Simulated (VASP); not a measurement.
# FeCo3 (Pm-3m) in VASP: a series of runs

Aim: see how the results for FeCo3 move with the level of theory and the settings. Levels: PBEsol, r2SCAN. Tasks: single point.

Program: VASP 6.6.1. These are calculated values, not measurements. Logs are shortened: lines on timing, memory, paths and dates and some standing lists are left out, and cuts for length are marked.

**1. The cell of the first run**

It takes space group Pm-3m (No. 221, cubic). Conventional cell: a = 3.650 Å, b = 3.650 Å, c = 3.650 Å, α = 90.00°, β = 90.00°, γ = 90.00°. Fe (site symmetry m-3m) has 12 Co at 2.58 Å within 3.4 Å. Co (site symmetry 4/mmm) has 4 Fe at 2.58 Å and 8 Co at 2.58 Å within 3.4 Å.

**2. Single point, PBEsol**

Input file INCAR:

```
ALGO     = Normal         # electronic algorithm
EDIFF    = 1E-7           # SCF threshold, eV
ENCUT    = 520            # plane-wave cutoff, eV
GGA      = PS             # functional
ISIF     = 2              # what is computed and relaxed
ISMEAR   = 0              # smearing method
LASPH    = True           # aspherical terms in the spheres
LCHARG   = True           # write CHGCAR
LELF     = True           # ELF
LREAL    = False          # projectors in reciprocal space
LVHAR    = True         
LWAVE    = False          # write WAVECAR
NBANDS   = 26             # bands
NELM     = 60             # most SCF steps
PREC     = Accurate       # precision mode
SIGMA    = 0.1            # smearing width, eV
```

Input file KPOINTS:

```
k-points
0
Gamma
  12 12 12
```

Input file POSCAR:

```
FeCo3
1.0
    3.6498355088      0.0000000000      0.0000000000
    0.0000000000      3.6498355088      0.0000000000
    0.0000000000      0.0000000000      3.6498355088
Fe Co
1 3
Direct
    0.0000000000      0.0000000000      0.0000000000
    0.5000000000      0.5000000000      0.0000000000
    0.5000000000      0.0000000000      0.5000000000
    0.0000000000      0.5000000000      0.5000000000
```

Potentials or basis: VASP PAW PBE potentials, release 64 (Fe, Co).

Started as:

```sh
> cat potpaw_PBE.64/Fe/POTCAR potpaw_PBE.64/Co/POTCAR > POTCAR
> mpirun -np 1 vasp_std > vasp.out
```

OUTCAR:

```text
EDIFF = 1E-7
   ENCUT = 520
   GGA = PS
   ISIF = 2
   ISMEAR = 0
   LASPH = True
   LREAL = False
   NELM = 60
   PREC = Accurate

 ion  position               nearest neighbor table
   1  0.000  0.000  0.000-   2 2.58   3 2.58   4 2.58   3 2.58   4 2.58   2 2.58   4 2.58   4 2.58
                             2 2.58   3 2.58   3 2.58   2 2.58
   2  0.500  0.500  0.000-   1 2.58   3 2.58   4 2.58   3 2.58   4 2.58   1 2.58   3 2.58   3 2.58
                             1 2.58   4 2.58   4 2.58   1 2.58
   3  0.500  0.000  0.500-   1 2.58   2 2.58   4 2.58   1 2.58   2 2.58   2 2.58   4 2.58   2 2.58
                             1 2.58   4 2.58   1 2.58   4 2.58
   4  0.000  0.500  0.500-   1 2.58   2 2.58   3 2.58   1 2.58   2 2.58   1 2.58   3 2.58   1 2.58
                             2 2.58   3 2.58   2 2.58   3 2.58

  LATTYP: Found a simple cubic cell.
 ALAT       =     3.6498355088

  Lattice vectors:

 A1 = (   3.6498355088,   0.0000000000,   0.0000000000)
 A2 = (   0.0000000000,   3.6498355088,   0.0000000000)
 A3 = (   0.0000000000,   0.0000000000,   3.6498355088)

Analysis of symmetry for initial positions (statically):
=====================================================================
 Subroutine PRICEL returns:
 Original cell was already a primitive cell.

 Routine SETGRP: Setting up the symmetry group for a
 simple cubic supercell.

 Subroutine GETGRP returns: Found 48 space group operations
 (whereof 48 operations were pure point group operations)
 out of a pool of 48 trial point group operations.

The static configuration has the point symmetry O_h .

Analysis of symmetry for dynamics (positions and initial velocities):
=====================================================================
 Subroutine PRICEL returns:
 Original cell was already a primitive cell.

 Routine SETGRP: Setting up the symmetry group for a
 simple cubic supercell.

 Subroutine GETGRP returns: Found 48 space group operations
 (whereof 48 operations were pure point group operations)
 out of a pool of 48 trial point group operations.

The dynamic configuration has the point symmetry O_h .

 Subroutine INISYM returns: Found 48 space group operations
 (whereof 48 operations are pure point group operations),
 and found     1 'primitive' translations

----------------------------------------------------------------------------------------
[... 96 lines left out ...]
   NELM   =     60;   NELMIN=  2; NELMDL= -5     # of ELM steps
   EDIFF  = 0.1E-06   stopping-criterion for ELM
   LREAL  =      F    real-space projection
   EDIFFG = 0.1E-05   stopping-criterion for IOM
   NSW    =      0    number of steps for IOM
   IBRION =     -1    ionic relax: 0-MD 1-quasi-New 2-CG
   NFREE  =      0    steps in history (QN), initial steepest desc. (CG)
   ISIF   =      2    stress and relaxation
   ISYM   =      2    0-nonsym 1-usesym 2-fastsym
   POTIM  = 0.5000    time-step for ionic-motion
   TEBEG  =    0.0;   TEEND  =   0.0 temperature during run
   PSTRESS=    0.0 pullay stress
   NELECT =      35.0000    total number of electrons
   NUPDOWN=      -1.0000    fix difference up-down
   EMIN   =  10.00;   EMAX   =-10.00  energy-range for DOS
   EFERMI =   0.00;   METHOD = LEGACY
   ISMEAR =     0;   SIGMA  =   0.10  broadening in eV -4-tet -1-fermi 0-gaus
   EFERMI_NEDOS =   21; number of points for ismear=-14 and -15
   IALGO  =     38    algorithm
   IMIX   =      4    mixing-type and parameters
     AMIX     =   0.40;   BMIX     =  1.00
     AMIX_MAG =   1.60;   BMIX_MAG =  1.00
  volume/ion in A,a.u.               =      12.16        82.03
  Fermi-wavevector in a.u.,A,eV,Ry     =   1.467205  2.772616 29.289144  2.152691
  Thomas-Fermi vector in A             =   2.582851
   LORBIT       =      0    0 simple, 1 ext, 2 COOP (PROOUT), +10 PAW based schemes
   GGA     = PS    functional components
   LHFCALC =     F    Hartree Fock is set to
   AEXX    =    0.0000 exact exchange contribution
   IVDW    =     0    specifies the selected vdW correction
   LEPSILON=     F    determine dielectric tensor
   LRPA    =     F    only Hartree local field effects (RPA)
 non-spin polarized calculation
 Gauss-broadening in eV      SIGMA  =   0.10
  energy-cutoff  :      520.00
  volume of cell :       48.62
 maximum number of plane-waves:      1357
 NGX is ok and might be reduce to    28
   NGX = 13   NGY = 13   NGZ = 13

 number of electron      34.9999993 magnetization

 Free energy of the ion-electron system (eV)
  ---------------------------------------------------
  ext. energy  EPLUGINS =         0.00000000
  ---------------------------------------------------
  free energy    TOTEN  =       -30.28492016 eV

  energy without entropy =      -30.23170096  energy(sigma->0) =      -30.25831056

 E-fermi :   7.4891     XC(G=0): -12.9401

 val. band max:        7.4878007397   @ k =   0.4167   0.3333   0.0833
 cond. band min:       7.4930431589   @ k =   0.5000   0.4167   0.1667
 fundamental gap:      0.0052424191
 Fermi energy:         7.4891416577

 k-point     1 :       0.0000    0.0000    0.0000
  band No.  band energies     occupation
      1      -0.5751      2.00000
      2       3.5978      2.00000
      3       3.5978      2.00000
      4       3.6637      2.00000
      5       4.1760      2.00000
      6       4.1760      2.00000
[... 685 lines left out ...]
     25      15.9865      0.00000
     26      18.1317      0.00000

 [... further k-points ...]

------------------------ aborting loop because EDIFF is reached ----------------------------------------

  FORCE on cell =-STRESS in cart. coord.  units (eV):
  Direction    XX          YY          ZZ          XY          YZ          ZX
  --------------------------------------------------------------------------------------
  -------------------------------------------------------------------------------------
  Total      -11.4552895    -11.4552895    -11.4552895     -0.0000000     -0.0000000      0.0000000
  in kB     -377.4824579   -377.4824579   -377.4824579     -0.0000000     -0.0000000      0.0000000
  external PRESSURE =    -377.4824579 kB  Pullay stress =       0.0000000 kB

 VOLUME and BASIS-vectors are now :
 -----------------------------------------------------------------------------
  energy-cutoff  :      520.00
  volume of cell :       48.62
      direct lattice vectors                 reciprocal lattice vectors
     3.649835509  0.000000000  0.000000000     0.273984950  0.000000000  0.000000000
     0.000000000  3.649835509  0.000000000     0.000000000  0.273984950  0.000000000
     0.000000000  0.000000000  3.649835509     0.000000000  0.000000000  0.273984950

 POSITION                                       TOTAL-FORCE (eV/Angst)
 -----------------------------------------------------------------------------------
      0.00000      0.00000      0.00000         0.000000      0.000000      0.000000
      1.82492      1.82492      0.00000         0.000000      0.000000      0.000000
      1.82492      0.00000      1.82492         0.000000      0.000000      0.000000
      0.00000      1.82492      1.82492         0.000000      0.000000      0.000000
 -----------------------------------------------------------------------------------
    total drift:                                0.000000      0.000000      0.000000

  FREE ENERGIE OF THE ION-ELECTRON SYSTEM (eV)
  ---------------------------------------------------
  free  energy   TOTEN  =       -30.2849201616 eV

  energy  without entropy=      -30.2317009600  energy(sigma->0) =      -30.25831056
```

OSZICAR:

```text
N       E                     dE             d eps       ncg     rms          rms(c)
DAV:   1     0.225938521246E+03    0.22594E+03   -0.15282E+04  4432   0.173E+03
DAV:   2    -0.236843713613E+02   -0.24962E+03   -0.23725E+03  4396   0.334E+02
DAV:   3    -0.366443883138E+02   -0.12960E+02   -0.11787E+02  4554   0.104E+02
DAV:   4    -0.368866614432E+02   -0.24227E+00   -0.23909E+00  4716   0.144E+01
DAV:   5    -0.368941053806E+02   -0.74439E-02   -0.74429E-02  6272   0.202E+00    0.208E+01
DAV:   6    -0.319879112382E+02    0.49062E+01   -0.57210E+01  4468   0.105E+02    0.113E+01
DAV:   7    -0.333836230264E+02   -0.13957E+01   -0.13596E+01  5044   0.619E+01    0.285E+01
DAV:   8    -0.303803099639E+02    0.30033E+01   -0.11390E+01  4750   0.347E+01    0.266E+00
DAV:   9    -0.303073956251E+02    0.72914E-01   -0.20122E-01  4662   0.535E+00    0.110E+00
DAV:  10    -0.302885504199E+02    0.18845E-01   -0.17223E-02  5366   0.138E+00    0.536E-01
DAV:  11    -0.302849748669E+02    0.35756E-02   -0.24818E-03  5874   0.521E-01    0.170E-01
DAV:  12    -0.302849128418E+02    0.62025E-04   -0.33640E-04  4500   0.199E-01    0.726E-02
DAV:  13    -0.302849205347E+02   -0.76929E-05   -0.13776E-05  6820   0.429E-02    0.176E-02
DAV:  14    -0.302849199188E+02    0.61596E-06   -0.21205E-06  4616   0.228E-02    0.874E-03
DAV:  15    -0.302849199895E+02   -0.70743E-07   -0.16968E-06  4470   0.170E-02    0.241E-03
DAV:  16    -0.302849201216E+02   -0.13210E-06   -0.66062E-08  2418   0.278E-03    0.809E-04
DAV:  17    -0.302849201616E+02   -0.39935E-07   -0.13508E-08  2364   0.101E-03
   1 F= -.30284920E+02 E0= -.30258311E+02  d E =-.532192E-01
```

Run time: 46 s. Hardware: 1 thread of Intel Xeon 6975P-C (Granite Rapids), shared host; peak memory 0.22 GiB.

Results:

```yaml
Free_energy: -30.2849 eV
Pressure: -37.7 GPa
Band_gap_on_the_k_mesh: zero (an odd number of electrons rules out a gap without spin polarisation)
```

Levels at points of the mesh, in eV from the Fermi level:
| k point | band 16 | band 17 | band 18 | band 19 | band 20 | band 21 |
| --- | --- | --- | --- | --- | --- | --- |
| (0.00, 0.00, 0.00) | 0.39 | 0.44 | 0.44 | 0.69 | 0.69 | 0.69 |
| (0.50, 0.00, 0.00) | -0.52 | -0.52 | -0.30 | -0.14 | 0.09 | 0.39 |
| (0.50, 0.50, 0.00) | -0.56 | -0.54 | -0.53 | -0.29 | -0.29 | 1.60 |
| (0.50, 0.50, 0.50) | 0.08 | 0.21 | 0.21 | 0.21 | 0.45 | 0.45 |

Caveat: the cell stands under tension; the PAW data sets were made with another functional, which shifts forces and pressure a little; the run has no spin polarisation. Spin polarisation is off, so any magnetic state and its effect on volume and gap are missing.

**3. Single point, PBEsol**

This run uses another cell than the first one, of 13.04 Å³/atom.

Input file INCAR:

```
PREC = Accurate ; ENCUT = 520
EDIFF = 1E-7 ; ISMEAR = 0
SIGMA = 0.1 ; LREAL = False
LASPH = True ; NELM = 100
ALGO = Fast ; ISIF = 2
LWAVE = False ; LCHARG = False
GGA = PS ; NBANDS = 26
```

Input file KPOINTS:

```
regular mesh
0
Gamma
  12 12 12
```

Input file POSCAR:

```
FeCo3
1.0
    3.7362540555      0.0000000000      0.0000000000
    0.0000000000      3.7362540555      0.0000000000
    0.0000000000      0.0000000000      3.7362540555
Fe Co
1 3
Direct
    0.0000000000      0.0000000000      0.0000000000
    0.5000000000      0.5000000000      0.0000000000
    0.5000000000      0.0000000000      0.5000000000
    0.0000000000      0.5000000000      0.5000000000
```

Potentials or basis: VASP PAW PBE potentials, release 64 (Fe, Co).

Started as:

```sh
> cat potpaw_PBE.64/Fe/POTCAR potpaw_PBE.64/Co/POTCAR > POTCAR
> mpirun -np 1 vasp_std > vasp.out
```

Run time: 51 s. Hardware: 1 thread of Intel Xeon 6975P-C (Granite Rapids), shared host; peak memory 0.22 GiB.

It converged, with:

| Property | Result |
| --- | --- |
| Free energy | -29.3945 eV |
| Pressure | -42.5 GPa |
| Band gap on the k mesh | zero (an odd number of electrons rules out a gap without spin polarisation) |

Levels at points of the mesh, in eV from the Fermi level:
```
           k point  band 15  band 16  band 17  band 18  band 19  band 20  band 21  band 22
(0.00, 0.00, 0.00)     0.35     0.35     0.40     0.40     0.62     0.62     0.62     2.56
(0.50, 0.00, 0.00)    -0.52    -0.47    -0.47    -0.27    -0.13     0.08     0.35     0.62
(0.50, 0.50, 0.00)    -0.82    -0.50    -0.49    -0.47    -0.26    -0.26     1.46     1.46
(0.50, 0.50, 0.50)     0.16     0.16     0.19     0.19     0.19     0.40     0.40     0.40
```

Caveat: the cell stands under tension; the PAW data sets were made with another functional, which shifts forces and pressure a little; the run has no spin polarisation. Spin polarisation is off, so any magnetic state and its effect on volume and gap are missing.

**4. Single point, PBEsol, collinear spin, zero start**

This run uses another cell than the first one, of 11.05 Å³/atom.

Input file INCAR:

```
SYSTEM = FeCo3
  ALGO = Normal
  EDIFF = 1E-6
  ENCUT = 520
  GGA = PS
  ISIF = 2
  ISMEAR = 0
  ISPIN = 2
  LASPH = .True.
  LCHARG = .False.
  LMAXMIX = 4
  LORBIT = 11
  LREAL = .False.
  LWAVE = .False.
  MAGMOM = 0 0 0 0
  NBANDS = 30
  NELM = 150
  NUPDOWN = 0.0
  PREC = Accurate
  SIGMA = 0.1
```

Input file KPOINTS:

```
k-points
0
Gamma
  12 12 12
  0 0 0
```

Input file POSCAR:

```
FeCo3
1.0
    3.5357026200      0.0000000000      0.0000000000
    0.0000000000      3.5357026200      0.0000000000
    0.0000000000      0.0000000000      3.5357026200
Fe Co
1 3
Direct
    0.0000000000      0.0000000000      0.0000000000
    0.5000000000      0.5000000000      0.0000000000
    0.5000000000      0.0000000000      0.5000000000
    0.0000000000      0.5000000000      0.5000000000
```

Started as:

```sh
> cat potpaw_PBE.64/Fe/POTCAR potpaw_PBE.64/Co/POTCAR > POTCAR
> mpirun -np 1 vasp_std > vasp.out
```

Wall time 95 s (1 thread of Intel Xeon 6975P-C (Granite Rapids), shared host); peak memory 0.28 GiB.

The run converged. Its results:

```
Free energy                                           : -31.1830 eV
Pressure                                              : -26.1 GPa
Net moment                                            : 0.00 μB per cell
Valence electrons inside the program's atomic spheres : Fe 7.24; Co 8.26
```

Caveat: the cell stands under tension; the PAW data sets were made with another functional, which shifts forces and pressure a little; the total moment is fixed, so each spin has its own Fermi level.

**5. Single point, r2SCAN, collinear spin, ferrimagnetic start**

This run uses another cell than the first one, of 11.05 Å³/atom.

POSCAR is that of step 4.

Input file INCAR.step1:

```
ALGO = Normal
EDIFF = 1E-4
ENCUT = 520
GGA = PE
ISMEAR = 0
ISPIN = 2
LASPH = True
LCHARG = False
LMAXMIX = 4
LREAL = False
LWAVE = True
MAGMOM = 4 -3 -3 -3
NBANDS = 30
NELM = 150
PREC = Accurate
SIGMA = 0.1
```

Input file INCAR.step2:

```
ALGO = Normal
EDIFF = 1E-7
ENCUT = 520
ISIF = 2
ISMEAR = 0
ISPIN = 2
ISTART = 1
LASPH = True
LCHARG = False
LMAXMIX = 4
LMIXTAU = True
LORBIT = 11
LREAL = False
LWAVE = False
MAGMOM = 4 -3 -3 -3
METAGGA = R2SCAN
NBANDS = 30
NELM = 150
PREC = Accurate
SIGMA = 0.1
```

Input file KPOINTS:

```
k-points
0
Gamma
  12 12 12
```

Started as:

```sh
> cat potpaw_PBE.64/Fe/POTCAR potpaw_PBE.64/Co/POTCAR > POTCAR
> cp INCAR.step1 INCAR
> mpirun -np 1 vasp_std > vasp.out
> cp INCAR.step2 INCAR
> mpirun -np 1 vasp_std > vasp.out
```

Run time: 13 min. Hardware: 1 thread of AMD EPYC 9R45 (Zen 5), shared host; peak memory 0.27 GiB.

The run converged. Its results:

```
Free energy                                           : -52.7353 eV
Pressure                                              : -4.4 GPa
Net moment                                            : -2.71 μB per cell
Site moments                                          : Fe +1.96; Co -1.62 μB
Valence electrons inside the program's atomic spheres : Fe 7.28; Co 8.29
```

Levels at points of the mesh, in eV from the Fermi level:
Spin up:
| k point | band 13 | band 14 | band 15 | band 16 | band 17 | band 18 | band 19 | band 20 |
| --- | --- | --- | --- | --- | --- | --- | --- | --- |
| (0.00, 0.00, 0.00) | 0.41 | 0.98 | 0.98 | 1.09 | 1.09 | 1.09 | 1.29 | 1.29 |
| (0.50, 0.00, 0.00) | -0.69 | -0.69 | -0.65 | -0.49 | -0.03 | 0.06 | 0.06 | 0.82 |
| (0.50, 0.50, 0.00) | -1.79 | -1.02 | -0.40 | -0.40 | -0.31 | -0.31 | -0.07 | 0.68 |
| (0.50, 0.50, 0.50) | -0.98 | -0.75 | -0.75 | -0.75 | 0.71 | 0.71 | 0.71 | 0.91 |
Spin down:
| k point | band 15 | band 16 | band 17 | band 18 | band 19 | band 20 | band 21 | band 22 | band 23 | band 24 |
| --- | --- | --- | --- | --- | --- | --- | --- | --- | --- | --- |
| (0.00, 0.00, 0.00) | -1.19 | -1.03 | 0.54 | 0.54 | 0.54 | 1.56 | 1.56 | 2.49 | 2.49 | 2.49 |
| (0.50, 0.00, 0.00) | -2.32 | -1.71 | -1.19 | -0.78 | -0.78 | 0.49 | 1.18 | 1.67 | 8.13 | 8.13 |
| (0.50, 0.50, 0.00) | -2.31 | -2.20 | -1.84 | -0.51 | -0.51 | 0.66 | 0.66 | 1.66 | 1.97 | 2.87 |
| (0.50, 0.50, 0.50) | -1.22 | -0.56 | -0.38 | -0.38 | -0.38 | -0.09 | -0.09 | -0.09 | 2.08 | 2.08 |

Caveat: the cell stands under tension; the PAW data sets were made with another functional, which shifts forces and pressure a little.

(Continued in part 2 of 2.)
